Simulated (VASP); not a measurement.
# Au (P4/mmm) in VASP: single point with PBE

Aim: the single point of Au with PBE.

All numbers are computed with VASP 6.6.1; they aren't measurements. Logs are shortened: lines on timing, memory, paths and dates and some standing lists are left out, and cuts for length are marked.

## (1) The cell of the first run

Symmetry: P4/mmm, No. 123, tetragonal system. The conventional cell has a = 2.769 Å, b = 2.769 Å, c = 2.707 Å, α = 90.00°, β = 90.00°, γ = 90.00°. Within 3.6 Å of Au (site symmetry 4/mmm) lie 6 Au at 2.71 to 2.77 Å.

## (2) Single point, PBE (z stretched by -1.5 % at fixed volume)

File INCAR:

```
PREC = Accurate
ENCUT = 500
EDIFF = 1E-6
ISMEAR = -1
SIGMA = 0.08
LREAL = F
LASPH = T
NELM = 120
ALGO = Normal
ISIF = 2
LWAVE = F
LCHARG = F
GGA = PE
NBANDS = 12
GGA_COMPAT = F
```

File KPOINTS:

```
Automatic mesh
0
Gamma
  12 12 12
```

File POSCAR:

```
Au
1.0
    2.7686802501      0.0000000000      0.0000000000
    0.0000000000      2.7686802501      0.0000000000
    0.0000000000      0.0000000000      2.7066191393
Au
1
Direct
    0.0000000000      0.0000000000      0.0000000000
```

Potentials or basis: VASP PAW PBE potentials, release 64 (Au).

The run is started by

```console
cat potpaw_PBE.64/Au/POTCAR > POTCAR
mpirun -np 1 vasp_std > vasp.out
```

OUTCAR:

```text
PREC = Accurate
   ENCUT = 500
   EDIFF = 1E-6
   ISMEAR = -1
   LREAL = F
   LASPH = T
   NELM = 120
   ISIF = 2
   GGA = PE

 ion  position               nearest neighbor table
   1  0.000  0.000  0.000-

  LATTYP: Found a simple tetragonal cell.
 ALAT       =     2.7686802501
 C/A-ratio  =     0.9775845872

  Lattice vectors:

 A1 = (   2.7686802501,   0.0000000000,   0.0000000000)
 A2 = (   0.0000000000,   2.7686802501,   0.0000000000)
 A3 = (   0.0000000000,   0.0000000000,   2.7066191393)

Analysis of symmetry for initial positions (statically):
=====================================================================
 Subroutine PRICEL returns:
 Original cell was already a primitive cell.

 Routine SETGRP: Setting up the symmetry group for a
 simple tetragonal supercell.

 Subroutine GETGRP returns: Found 16 space group operations
 (whereof 16 operations were pure point group operations)
 out of a pool of 16 trial point group operations.

The static configuration has the point symmetry D_4h.

Analysis of symmetry for dynamics (positions and initial velocities):
=====================================================================
 Subroutine PRICEL returns:
 Original cell was already a primitive cell.

 Routine SETGRP: Setting up the symmetry group for a
 simple tetragonal supercell.

 Subroutine GETGRP returns: Found 16 space group operations
 (whereof 16 operations were pure point group operations)
 out of a pool of 16 trial point group operations.

The dynamic configuration has the point symmetry D_4h.

 Subroutine INISYM returns: Found 16 space group operations
 (whereof 16 operations are pure point group operations),
 and found     1 'primitive' translations

----------------------------------------------------------------------------------------

                                     Primitive cell

  volume of cell :      20.7478

  direct lattice vectors                    reciprocal lattice vectors
     2.768680250  0.000000000  0.000000000     0.361182914  0.000000000  0.000000000
     0.000000000  2.768680250  0.000000000     0.000000000  0.361182914  0.000000000
     0.000000000  0.000000000  2.706619139     0.000000000  0.000000000  0.369464616

  length of vectors
     2.768680250  2.768680250  2.706619139     0.361182914  0.361182914  0.369464616

  position of ions in fractional coordinates (direct lattice)
     0.000000000  0.000000000  0.000000000

  ion indices of the primitive-cell ions
   primitive index   ion index
                 1           1

----------------------------------------------------------------------------------------

 KPOINTS: Automatic mesh

Automatic generation of k-mesh.
 Grid dimensions read from file:
 generate k-points for:   12   12   12

 Generating k-lattice:

  Cartesian coordinates                     Fractional coordinates (reciprocal lattice)
     0.030098576  0.000000000  0.000000000     0.083333333  0.000000000  0.000000000
     0.000000000  0.030098576  0.000000000     0.000000000  0.083333333  0.000000000
     0.000000000  0.000000000  0.030788718     0.000000000  0.000000000  0.083333333

  Length of vectors
     0.030098576  0.030098576  0.030788718

  Shift w.r.t. Gamma in fractional coordinates (k-lattice)
     0.000000000  0.000000000  0.000000000

 Subroutine IBZKPT returns following result:
 ===========================================

 Found    196 irreducible k-points:

 Following reciprocal coordinates:
            Coordinates               Weight
  0.000000  0.000000  0.000000      1.000000
  0.083333  0.000000  0.000000      4.000000
  0.166667  0.000000  0.000000      4.000000
  0.250000  0.000000  0.000000      4.000000
  0.333333  0.000000  0.000000      4.000000
  0.416667  0.000000  0.000000      4.000000
[... 16 lines left out ...]
  0.333333  0.333333  0.000000      4.000000
  0.416667  0.333333  0.000000      8.000000
 [... further k-points ...]
   k-points           NKPTS =    196   k-points in BZ     NKDIM =    196   number of bands    NBANDS=     12
   number of dos      NEDOS =    301   number of ions     NIONS =      1
   total plane-waves  NPLWV =   8000
   dimension x,y,z NGX =    20 NGY =   20 NGZ =   20
   dimension x,y,z NGXF=    40 NGYF=   40 NGZF=   40
   ions per type =               1
   NGX,Y,Z   is equivalent  to a cutoff of  12.01, 12.01, 12.28 a.u.
   NGXF,Y,Z  is equivalent  to a cutoff of  24.02, 24.02, 24.57 a.u.
 SYSTEM =  unknown system
   PREC   = accura    normal or accurate (medium, high low for compatibility)
   ISTART =      0    job   : 0-new  1-cont  2-samecut
   ICHARG =      2    charge: 1-file 2-atom 10-const
   ISPIN  =      1    spin polarized calculation?
   LNONCOLLINEAR =      F non collinear calculations
   LSORBIT =      F    spin-orbit coupling
   LASPH  =      T    aspherical Exc in radial PAW
   ENCUT  =  500.0 eV  36.75 Ry    6.06 a.u.   5.05  5.05  4.93*2*pi/ulx,y,z
   NELM   =    120;   NELMIN=  2; NELMDL= -5     # of ELM steps
   EDIFF  = 0.1E-05   stopping-criterion for ELM
   LREAL  =      F    real-space projection
   EDIFFG = 0.1E-04   stopping-criterion for IOM
   NSW    =      0    number of steps for IOM
   IBRION =     -1    ionic relax: 0-MD 1-quasi-New 2-CG
   NFREE  =      0    steps in history (QN), initial steepest desc. (CG)
   ISIF   =      2    stress and relaxation
   ISYM   =      2    0-nonsym 1-usesym 2-fastsym
   POTIM  = 0.5000    time-step for ionic-motion
   TEBEG  =    0.0;   TEEND  =   0.0 temperature during run
   PSTRESS=    0.0 pullay stress
   NELECT =      11.0000    total number of electrons
   NUPDOWN=      -1.0000    fix difference up-down
   EMIN   =  10.00;   EMAX   =-10.00  energy-range for DOS
   EFERMI =   0.00;   METHOD = LEGACY
   ISMEAR =    -1;   SIGMA  =   0.08  broadening in eV -4-tet -1-fermi 0-gaus
   EFERMI_NEDOS =   21; number of points for ismear=-14 and -15
   IALGO  =     38    algorithm
   IMIX   =      4    mixing-type and parameters
     AMIX     =   0.40;   BMIX     =  1.00
     AMIX_MAG =   1.60;   BMIX_MAG =  1.00
  volume/ion in A,a.u.               =      20.75       140.01
  Fermi-wavevector in a.u.,A,eV,Ry     =   1.324997  2.503881 23.886611  1.755616
  Thomas-Fermi vector in A             =   2.454490
   LORBIT       =      0    0 simple, 1 ext, 2 COOP (PROOUT), +10 PAW based schemes
   GGA     = PE    functional components
   LHFCALC =     F    Hartree Fock is set to
   AEXX    =    0.0000 exact exchange contribution
   IVDW    =     0    specifies the selected vdW correction
   LEPSILON=     F    determine dielectric tensor
   LRPA    =     F    only Hartree local field effects (RPA)
 non-spin polarized calculation
  energy-cutoff  :      500.00
  volume of cell :       20.75
 maximum number of plane-waves:       544
   NGX = 11   NGY = 11   NGZ =  9

 number of electron      10.9999999 magnetization

 Free energy of the ion-electron system (eV)
  ---------------------------------------------------
  ext. energy  EPLUGINS =         0.00000000
  ---------------------------------------------------
  free energy    TOTEN  =        -3.01908088 eV

  energy without entropy =       -3.01229282  energy(sigma->0) =       -3.01568685

 E-fermi :   6.2874     XC(G=0): -11.4279

 val. band max:        6.2694022316   @ k =   0.5000   0.0000   0.0833
 cond. band min:       6.3028499198   @ k =   0.4167   0.1667   0.1667
 fundamental gap:      0.0334476882
 Fermi energy:         6.2873637039

 k-point     1 :       0.0000    0.0000    0.0000
  band No.  band energies     occupation
      1      -1.4773      2.00000
      2       0.5966      2.00000
      3       0.7430      2.00000
      4       4.7700      2.00000
      5       4.8718      2.00000
      6       4.8718      2.00000
      7      19.8260      0.00000
      8      19.8260      0.00000
      9      20.7247      0.00000
     10      24.8835      0.00000
     11      27.1403      0.00000
     12      27.6449      0.00000

 k-point     2 :       0.0833    0.0000    0.0000
  band No.  band energies     occupation
      1      -1.3180      2.00000
      2       0.6385      2.00000
      3       0.8549      2.00000
      4       4.6643      2.00000
      5       4.7713      2.00000
      6       4.8799      2.00000
      7      18.5478      0.00000
      8      20.0936      0.00000
      9      20.9904      0.00000
     10      25.5788      0.00000
     11      26.9974      0.00000
     12      28.0086      0.00000

 k-point     3 :       0.1667    0.0000    0.0000
  band No.  band energies     occupation
      1      -0.8958      2.00000
      2       0.7196      2.00000
      3       1.2613      2.00000
      4       4.3878      2.00000
      5       4.5077      2.00000
      6       4.9023      2.00000
      7      16.2173      0.00000
      8      20.8423      0.00000
      9      21.7359      0.00000
     10      25.5320      0.00000
     11      26.2755      0.00000
     12      30.4738      0.00000
[... 286 lines left out ...]
 k-point    23 :       0.3333    0.3333    0.0000
  band No.  band energies     occupation
      1       0.8704      2.00000
      2       1.5931      2.00000
      3       3.7304      2.00000
      4       3.9774      2.00000
      5       4.0419      2.00000
      6       5.1361      2.00000
      7      12.8761      0.00000
      8      15.1246      0.00000
      9      21.3433      0.00000
     10      26.4695      0.00000
     11      27.7869      0.00000
     12      28.7171      0.00000

 k-point    24 :       0.4167    0.3333    0.0000
  band No.  band energies     occupation
      1       0.9962      2.00000
      2       1.3417      2.00000
      3       3.7999      2.00000
      4       4.0496      2.00000
      5       4.1232      2.00000
      6       6.7415      0.00683
      7      11.0474      0.00000
      8      15.5702      0.00000
      9      19.7953      0.00000
     10      26.1657      0.00000
     11      28.4584      0.00000
     12      28.9828      0.00000

 [... further k-points ...]
[... 5 lines left out ...]
  --------------------------------------------------------------------------------------
  -------------------------------------------------------------------------------------
  Total       -0.2260810     -0.2260810      0.4587409      0.0000000      0.0000000      0.0000000
  in kB      -17.4582969    -17.4582969     35.4246257      0.0000000      0.0000000      0.0000000
  external PRESSURE =       0.1693440 kB  Pullay stress =       0.0000000 kB

 VOLUME and BASIS-vectors are now :
 -----------------------------------------------------------------------------
  energy-cutoff  :      500.00
  volume of cell :       20.75
      direct lattice vectors                 reciprocal lattice vectors
     2.768680250  0.000000000  0.000000000     0.361182914  0.000000000  0.000000000
     0.000000000  2.768680250  0.000000000     0.000000000  0.361182914  0.000000000
     0.000000000  0.000000000  2.706619139     0.000000000  0.000000000  0.369464616

 POSITION                                       TOTAL-FORCE (eV/Angst)
 -----------------------------------------------------------------------------------
      0.00000      0.00000      0.00000         0.000000      0.000000      0.000000
 -----------------------------------------------------------------------------------
    total drift:                               -0.000000      0.000000      0.000000

  FREE ENERGIE OF THE ION-ELECTRON SYSTEM (eV)
  ---------------------------------------------------
  free  energy   TOTEN  =        -3.0190808788 eV

  energy  without entropy=       -3.0122928158  energy(sigma->0) =       -3.01568685
```

Run time: 23 s. Hardware: 1 thread of Intel Xeon (Emerald Rapids), shared host; peak memory 0.16 GiB.

Results:

```yaml
Free_energy: -3.0191 eV
Pressure: 0.0 GPa
Band_gap_on_the_k_mesh: zero (an odd number of electrons rules out a gap without spin polarisation)
```

Caveat: the stress differs along the axes, from -2 to 4 GPa; spin-orbit coupling is left out, which moves the levels of the heavy elements.

The gap in the log of VASP goes by the Fermi energy; the results here count the filled bands.